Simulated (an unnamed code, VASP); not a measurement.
Two plane-wave programs on BP

```
B P
1.0
     3.22100    0.00000    0.00000
    -1.61050    2.78947    0.00000
     0.00000    0.00000   28.00000
B P
1 1
Direct
  0.33333 0.66667 0.50000
  0.66667 0.33333 0.50000
```

Alike in both runs: task single point; functional PBE; k mesh 12 × 12 × 1; occupations gaussian, width 0.02 eV; no spin polarisation.

|  | VASP | unnamed code |
| --- | --- | --- |
| version | VASP 6.6.1 | unnamed code |
| potentials or method | VASP PAW PBE potentials, release 64 (B, P) | scalar-relativistic, plane waves, PAW |
| plane-wave cutoff (eV) | 420 | 420 |
| valence electrons in the cell | 8 | 8 |

VASP gave:

```
gap on the k mesh at the Fermi level (eV) : 0.91
least direct gap on the mesh (eV)         : 0.91
```

**Question.** Estimate the unnamed code's values.

**Answer.** gap on the k mesh at the Fermi level (eV): 0.90; least direct gap on the mesh (eV): 0.90.

The functional is the same, so the differences come from potentials, cutoffs and numerics.

How long it took:

- unnamed code: 3.9 s of wall time on 1 thread of an AMD EPYC 7R43 (Zen 3), started by `dft run input.yaml --threads 1 --pin off --max-ram 3072MiB --backend cpu --events-out ev --progress --plain --runs-dir out`.

Each run was timed once on a shared host, so it is rough. A run may also have computed things that aren't shown. The unnamed code was a development build.
